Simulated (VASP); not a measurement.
# Zr3MoS2 (an interface model) in VASP: single point with LDA

Aim: the single point of Zr3MoS2 (an interface model) with LDA.

Program: VASP 6.6.1. These are calculated values, not measurements. Logs are shortened: lines on timing, memory, paths and dates and some standing lists are left out, and cuts for length are marked.

## Step 1: The cell of the first run

The cell holds layers of an interface, 6 atoms: a = 3.120 Å, b = 3.120 Å, c = 24.874 Å, α = 90.00°, β = 90.00°, γ = 120.00°.

## Step 2: Single point, LDA

INCAR reads:

```
  PREC = Accurate
  ENCUT = 400
  EDIFF = 1E-6
  ISMEAR = 1
  SIGMA = 0.1
  LREAL = F
  LASPH = T
  NELM = 120
  ALGO = Normal
  ISIF = 2
  LWAVE = F
  LCHARG = F
  LDIPOL = T
  IDIPOL = 3
  DIPOL = 0.5 0.5 0.517
  NBANDS = 40
  GGA_COMPAT = F
  NELMDL = -8
```

KPOINTS reads:

```
regular mesh
0
Gamma
  8 8 1
```

POSCAR reads:

```
Zr3MoS2
1.0
    3.1200735913      0.0000000000      0.0000000000
   -1.5600367957      2.7020629918      0.0000000000
    0.0000000000      0.0000000000     24.8740814697
Zr S Mo
3 2 1
Direct
    0.3333333333      0.6666666667      0.2814174268
    0.6666666667      0.3333333333      0.3799641321
    0.3333333333      0.6666666667      0.4839802818
    0.3333333333      0.6666666667      0.5890861397
    0.3333333333      0.6666666667      0.7155503976
    1.0000000000      0.0000000000      0.6532612523
```

Potentials or basis: VASP PAW LDA potentials, release 64 (Zr_sv, S, Mo_sv).

Run with:

```
> cat potpaw_LDA.64/Zr_sv/POTCAR potpaw_LDA.64/S/POTCAR potpaw_LDA.64/Mo_sv/POTCAR > POTCAR
> mpirun -np 1 vasp_std > vasp.out
```

OUTCAR:

```text
PREC = Accurate
   ENCUT = 400
   EDIFF = 1E-6
   ISMEAR = 1
   LREAL = F
   LASPH = T
   NELM = 120
   ISIF = 2
   NELMDL = -8

 ion  position               nearest neighbor table
   1  0.333  0.667  0.281-   2 3.04   2 3.04   2 3.04
   2  0.667  0.333  0.380-   1 3.04   1 3.04   1 3.04   3 3.15   3 3.15   3 3.15
   3  0.333  0.667  0.484-   4 2.61   2 3.15   2 3.15   2 3.15
   4  0.333  0.667  0.589-   6 2.41   6 2.41   6 2.41   3 2.61
   5  0.333  0.667  0.716-   6 2.38   6 2.38   6 2.38
   6  0.000  0.000  0.653-   5 2.38   5 2.38   5 2.38   4 2.41   4 2.41   4 2.41

  LATTYP: Found a hexagonal cell.
 ALAT       =     3.1200735913
 C/A-ratio  =     7.9722739679

  Lattice vectors:

 A1 = (   3.1200735913,   0.0000000000,   0.0000000000)
 A2 = (  -1.5600367957,   2.7020629918,   0.0000000000)
 A3 = (   0.0000000000,   0.0000000000,  24.8740814697)

Analysis of symmetry for initial positions (statically):
=====================================================================
 Subroutine PRICEL returns:
 Original cell was already a primitive cell.

 Routine SETGRP: Setting up the symmetry group for a
 hexagonal supercell.

 Subroutine GETGRP returns: Found  6 space group operations
 (whereof  6 operations were pure point group operations)
 out of a pool of 24 trial point group operations.

The static configuration has the point symmetry C_3v.

Analysis of symmetry for dynamics (positions and initial velocities):
=====================================================================
 Subroutine PRICEL returns:
 Original cell was already a primitive cell.

 Routine SETGRP: Setting up the symmetry group for a
 hexagonal supercell.

 Subroutine GETGRP returns: Found  6 space group operations
 (whereof  6 operations were pure point group operations)
 out of a pool of 24 trial point group operations.

The dynamic configuration has the point symmetry C_3v.

 Subroutine INISYM returns: Found  6 space group operations
 (whereof  6 operations are pure point group operations),
 and found     1 'primitive' translations

----------------------------------------------------------------------------------------

                                     Primitive cell

  volume of cell :     209.7043

  direct lattice vectors                    reciprocal lattice vectors
     3.120073591  0.000000000  0.000000000     0.320505261  0.185043799  0.000000000
    -1.560036796  2.702062992  0.000000000     0.000000000  0.370087597  0.000000000
     0.000000000  0.000000000 24.874081470     0.000000000  0.000000000  0.040202490

  length of vectors
     3.120073591  3.120073591 24.874081470     0.370087597  0.370087597  0.040202490

  position of ions in fractional coordinates (direct lattice)
     0.333333333  0.666666667  0.281417427
     0.666666667  0.333333333  0.379964132
     0.333333333  0.666666667  0.483980282
     0.333333333  0.666666667  0.589086140
     0.333333333  0.666666667  0.715550398
     0.000000000  0.000000000  0.653261252

  ion indices of the primitive-cell ions
   primitive index   ion index
                 1           1
                 2           2
                 3           3
                 4           4
                 5           5
                 6           6

----------------------------------------------------------------------------------------

 KPOINTS: regular mesh

Automatic generation of k-mesh.
 Grid dimensions read from file:
 generate k-points for:    8    8    1

 Generating k-lattice:

  Cartesian coordinates                     Fractional coordinates (reciprocal lattice)
     0.040063158  0.023130475  0.000000000     0.125000000  0.000000000  0.000000000
     0.000000000  0.046260950  0.000000000     0.000000000  0.125000000  0.000000000
     0.000000000  0.000000000  0.040202490     0.000000000  0.000000000  1.000000000

  Length of vectors
     0.046260950  0.046260950  0.040202490

  Shift w.r.t. Gamma in fractional coordinates (k-lattice)
     0.000000000  0.000000000  0.000000000

 Subroutine IBZKPT returns following result:
 ===========================================

 Found     10 irreducible k-points:

 Following reciprocal coordinates:
            Coordinates               Weight
  0.000000  0.000000  0.000000      1.000000
  0.125000  0.000000  0.000000      6.000000
  0.250000  0.000000  0.000000      6.000000
  0.375000  0.000000  0.000000      6.000000
  0.500000  0.000000  0.000000      3.000000
  0.125000  0.125000  0.000000      6.000000
  0.250000  0.125000  0.000000     12.000000
  0.375000  0.125000  0.000000     12.000000
  0.250000  0.250000  0.000000      6.000000
  0.375000  0.250000  0.000000      6.000000
   k-points           NKPTS =     10   k-points in BZ     NKDIM =     10   number of bands    NBANDS=     40
   number of dos      NEDOS =    301   number of ions     NIONS =      6
   total plane-waves  NPLWV =  64800
   dimension x,y,z NGX =    20 NGY =   20 NGZ =  162
   dimension x,y,z NGXF=    40 NGYF=   40 NGZF=  324
   ions per type =               3   2   1
   NGX,Y,Z   is equivalent  to a cutoff of  10.66, 10.66, 10.83 a.u.
   NGXF,Y,Z  is equivalent  to a cutoff of  21.31, 21.31, 21.65 a.u.
 SYSTEM =  unknown system
   PREC   = accura    normal or accurate (medium, high low for compatibility)
   ISTART =      0    job   : 0-new  1-cont  2-samecut
   ICHARG =      2    charge: 1-file 2-atom 10-const
   ISPIN  =      1    spin polarized calculation?
   LNONCOLLINEAR =      F non collinear calculations
   LSORBIT =      F    spin-orbit coupling
   LASPH  =      T    aspherical Exc in radial PAW
   ENCUT  =  400.0 eV  29.40 Ry    5.42 a.u.   5.09  5.09 40.56*2*pi/ulx,y,z
   NELM   =    120;   NELMIN=  2; NELMDL= -8     # of ELM steps
   EDIFF  = 0.1E-05   stopping-criterion for ELM
   LREAL  =      F    real-space projection
   EDIFFG = 0.1E-04   stopping-criterion for IOM
   NSW    =      0    number of steps for IOM
   IBRION =     -1    ionic relax: 0-MD 1-quasi-New 2-CG
   NFREE  =      0    steps in history (QN), initial steepest desc. (CG)
   ISIF   =      2    stress and relaxation
   ISYM   =      2    0-nonsym 1-usesym 2-fastsym
   POTIM  = 0.5000    time-step for ionic-motion
   TEBEG  =    0.0;   TEEND  =   0.0 temperature during run
   PSTRESS=    0.0 pullay stress
   NELECT =      62.0000    total number of electrons
   NUPDOWN=      -1.0000    fix difference up-down
   EMIN   =  10.00;   EMAX   =-10.00  energy-range for DOS
   EFERMI =   0.00;   METHOD = LEGACY
   ISMEAR =     1;   SIGMA  =   0.10  broadening in eV -4-tet -1-fermi 0-gaus
   EFERMI_NEDOS =   21; number of points for ismear=-14 and -15
   IALGO  =     38    algorithm
   IMIX   =      4    mixing-type and parameters
     AMIX     =   0.40;   BMIX     =  1.00
     AMIX_MAG =   1.60;   BMIX_MAG =  1.00
  volume/ion in A,a.u.               =      34.95       235.86
  Fermi-wavevector in a.u.,A,eV,Ry     =   1.090610  2.060955 16.183190  1.189431
  Thomas-Fermi vector in A             =   2.226838
   LORBIT       =      0    0 simple, 1 ext, 2 COOP (PROOUT), +10 PAW based schemes
   GGA     = CA    functional components
   LHFCALC =     F    Hartree Fock is set to
   AEXX    =    0.0000 exact exchange contribution
   IVDW    =     0    specifies the selected vdW correction
   LEPSILON=     F    determine dielectric tensor
   LRPA    =     F    only Hartree local field effects (RPA)
 non-spin polarized calculation
 Methfessel and Paxton  Order N= 1 SIGMA  =   0.10
  energy-cutoff  :      400.00
  volume of cell :      209.70
 maximum number of plane-waves:      3847
   NGX = 11   NGY = 11   NGZ = 81

 dipolmoment           0.000000      0.000000     -0.006937 electrons x Angstroem

 number of electron      62.0000004 magnetization

 dipolmoment           0.000000      0.000000      0.021914 electrons x Angstroem

 Free energy of the ion-electron system (eV)
  ---------------------------------------------------
  ext. energy  EPLUGINS =         0.00000000
  ---------------------------------------------------
  free energy    TOTEN  =       -51.20386168 eV

  energy without entropy =      -51.20569904  energy(sigma->0) =      -51.20447413

 E-fermi :   2.9001     XC(G=0):  -6.9683

 val. band max:        2.8997062924   @ k =   0.0000   0.0000   0.0000
 cond. band min:       2.9804515006   @ k =   0.2500   0.0000   0.0000
 fundamental gap:      0.0807452082
 Fermi energy:         2.9000981019

 k-point     1 :       0.0000    0.0000    0.0000
  band No.  band energies     occupation
      1     -58.6040      2.00000
      2     -45.4590      2.00000
      3     -45.3568      2.00000
      4     -45.0262      2.00000
      5     -32.9851      2.00000
      6     -32.7179      2.00000
[... 32 lines left out ...]
     39       4.4905     -0.00000
     40       4.8982     -0.00000

 k-point     2 :       0.1250    0.0000    0.0000
  band No.  band energies     occupation
      1     -58.5966      2.00000
      2     -45.4385      2.00000
      3     -45.3372      2.00000
      4     -45.0089      2.00000
      5     -32.9710      2.00000
      6     -32.7882      2.00000
[... 32 lines left out ...]
     39       4.4910     -0.00000
     40       4.8961     -0.00000

 k-point     3 :       0.2500    0.0000    0.0000
  band No.  band energies     occupation
      1     -58.5786      2.00000
      2     -45.3888      2.00000
      3     -45.2894      2.00000
      4     -44.9669      2.00000
      5     -32.9556      2.00000
      6     -32.9370      2.00000
[... 32 lines left out ...]
     39       5.3119      0.00000
     40       5.3896      0.00000

 k-point     4 :       0.3750    0.0000    0.0000
  band No.  band energies     occupation
      1     -58.5607      2.00000
      2     -45.3384      2.00000
      3     -45.2408      2.00000
      4     -44.9245      2.00000
      5     -33.1186      2.00000
      6     -32.9028      2.00000
[... 32 lines left out ...]
     39       5.5495      0.00000
     40       6.2296      0.00000

 k-point     5 :       0.5000    0.0000    0.0000
  band No.  band energies     occupation
      1     -58.5532      2.00000
      2     -45.3174      2.00000
      3     -45.2205      2.00000
      4     -44.9069      2.00000
      5     -33.1850      2.00000
      6     -32.8886      2.00000
[... 32 lines left out ...]
     39       5.9164      0.00000
     40       6.3251      0.00000

 k-point     6 :       0.1250    0.1250    0.0000
  band No.  band energies     occupation
      1     -58.5839      2.00000
      2     -45.4034      2.00000
      3     -45.3035      2.00000
      4     -44.9792      2.00000
      5     -32.9470      2.00000
      6     -32.8992      2.00000
[... 32 lines left out ...]
     39       5.1315      0.00000
     40       5.2583      0.00000

 k-point     7 :       0.2500    0.1250    0.0000
  band No.  band energies     occupation
      1     -58.5659      2.00000
      2     -45.3532      2.00000
      3     -45.2552      2.00000
      4     -44.9370      2.00000
      5     -33.0472      2.00000
      6     -32.9129      2.00000
[... 32 lines left out ...]
     39       5.3414      0.00000
     40       5.5442      0.00000

 k-point     8 :       0.3750    0.1250    0.0000
  band No.  band energies     occupation
      1     -58.5532      2.00000
      2     -45.3174      2.00000
      3     -45.2206      2.00000
      4     -44.9069      2.00000
      5     -33.1489      2.00000
      6     -32.8886      2.00000
[... 32 lines left out ...]
     39       5.7135      0.00000
     40       6.1196      0.00000

 k-point     9 :       0.2500    0.2500    0.0000
  band No.  band energies     occupation
      1     -58.5532      2.00000
      2     -45.3175      2.00000
      3     -45.2206      2.00000
      4     -44.9069      2.00000
      5     -33.0992      2.00000
      6     -32.9154      2.00000
[... 32 lines left out ...]
     39       5.1775      0.00000
     40       6.1464      0.00000

 k-point    10 :       0.3750    0.2500    0.0000
  band No.  band energies     occupation
      1     -58.5479      2.00000
      2     -45.3026      2.00000
      3     -45.2062      2.00000
      4     -44.8944      2.00000
      5     -33.1045      2.00000
      6     -32.9693      2.00000
[... 32 lines left out ...]
     39       5.3848      0.00000
     40       6.5161      0.00000

------------------------ aborting loop because EDIFF is reached ----------------------------------------

 vacuum level on the upper side and lower side of the slab       (xc-potential included)        -0.003        -0.500

  FORCE on cell =-STRESS in cart. coord.  units (eV):
  Direction    XX          YY          ZZ          XY          YZ          ZX
  --------------------------------------------------------------------------------------
  -------------------------------------------------------------------------------------
  Total       -1.5616865     -1.5616865      0.0368418      0.0000000      0.0000000      0.0000000
  in kB      -11.9315562    -11.9315562      0.2814777      0.0000000      0.0000000      0.0000000
  external PRESSURE =      -7.8605449 kB  Pullay stress =       0.0000000 kB

 VOLUME and BASIS-vectors are now :
 -----------------------------------------------------------------------------
  energy-cutoff  :      400.00
  volume of cell :      209.70
      direct lattice vectors                 reciprocal lattice vectors
     3.120073591  0.000000000  0.000000000     0.320505261  0.185043799  0.000000000
    -1.560036796  2.702062992  0.000000000     0.000000000  0.370087597  0.000000000
     0.000000000  0.000000000 24.874081470     0.000000000  0.000000000  0.040202490

 POSITION                                       TOTAL-FORCE (eV/Angst)
 -----------------------------------------------------------------------------------
     -0.00000      1.80138      7.00000        -0.000000     -0.000000     -0.011084
      1.56004      0.90069      9.45126        -0.000000      0.000000     -0.028583
     -0.00000      1.80138     12.03856        -0.000000      0.000000      0.012057
     -0.00000      1.80138     14.65298         0.000000     -0.000000     -0.003509
     -0.00000      1.80138     17.79866         0.000000      0.000000     -0.001596
      0.00000      0.00000     16.24927         0.000000      0.000000      0.032714
 -----------------------------------------------------------------------------------
    total drift:                               -0.000000     -0.000000      0.000561

  FREE ENERGIE OF THE ION-ELECTRON SYSTEM (eV)
  ---------------------------------------------------
  free  energy   TOTEN  =       -51.2038616820 eV

  energy  without entropy=      -51.2056990401  energy(sigma->0) =      -51.20447413

 vacuum level on the upper side and lower side of the slab         7.731         7.218
```

It took 2.8 min on 1 thread of Intel Xeon (Emerald Rapids), shared host; peak memory 0.23 GiB.

What came out:

- Free energy: -51.2039 eV
- Largest force: 0.033 eV/Å
- Band gap on the k mesh: zero (bands 31 and 32 overlap by 1.14 eV)

Forces in eV/Å, atoms in the order of the input:
```
Zr   0.000  0.000 -0.011
Zr   0.000  0.000 -0.029
Zr   0.000  0.000  0.012
S    0.000  0.000 -0.004
S    0.000  0.000 -0.002
Mo   0.000  0.000  0.033
```

The gap in the log of VASP goes by the Fermi energy; the results here count the filled bands.